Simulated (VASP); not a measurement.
TePtS: single point with r2SCAN

The system is TePtS, a slab with vacuum.

```
Pt S Te
1.0
     3.77339    0.00000    0.00000
    -1.88669    3.26785    0.00000
     0.00000    0.00000   30.10577
Pt S Te
1 1 1
Direct
  0.00000 0.00000 0.30152
  0.33333 0.66667 0.34150
  0.66667 0.33333 0.25382
```

```yaml
Program: VASP 6.6.1
Task: single point
Functional: r2SCAN
Potentials_or_basis: VASP PAW PBE potentials, release 64 (Pt, S, Te)
Cutoff: 520 eV
k_mesh: 6 × 6 × 1
Occupations: gaussian, width 0.01 eV
Spin: no spin polarisation
```

| Property | Result |
| --- | --- |
| Largest force | 0.029 eV/Å |
| Band gap on the k mesh | 1.10 eV (least direct gap 1.70 eV) |

Forces in eV/Å, atoms in the order of the input:
```
Pt   0.000  0.000  0.000
S    0.000  0.000 -0.029
Te   0.000  0.000  0.029
```

Levels at points of the mesh, in eV from the valence-band top:
```tsv
k point	band 7	band 8	band 9	band 10	band 11	band 12	band 13	band 14	band 15	band 16
(0.00, 0.00, 0.00)	-3.23	-1.75	-0.43	-0.02	-0.02	3.14	3.14	4.54	5.25	5.69
(0.50, 0.00, 0.00)	-2.78	-2.66	-2.31	-1.94	-1.38	2.36	2.72	4.39	6.25	7.57
```

It took 9.6 min on 1 thread of Intel Xeon 8259CL, on a shared host, peak memory 0.5 GiB.

Caveat: the PAW data sets were made with another functional, which shifts forces and pressure a little; spin-orbit coupling is left out, which moves the levels of the heavy elements.
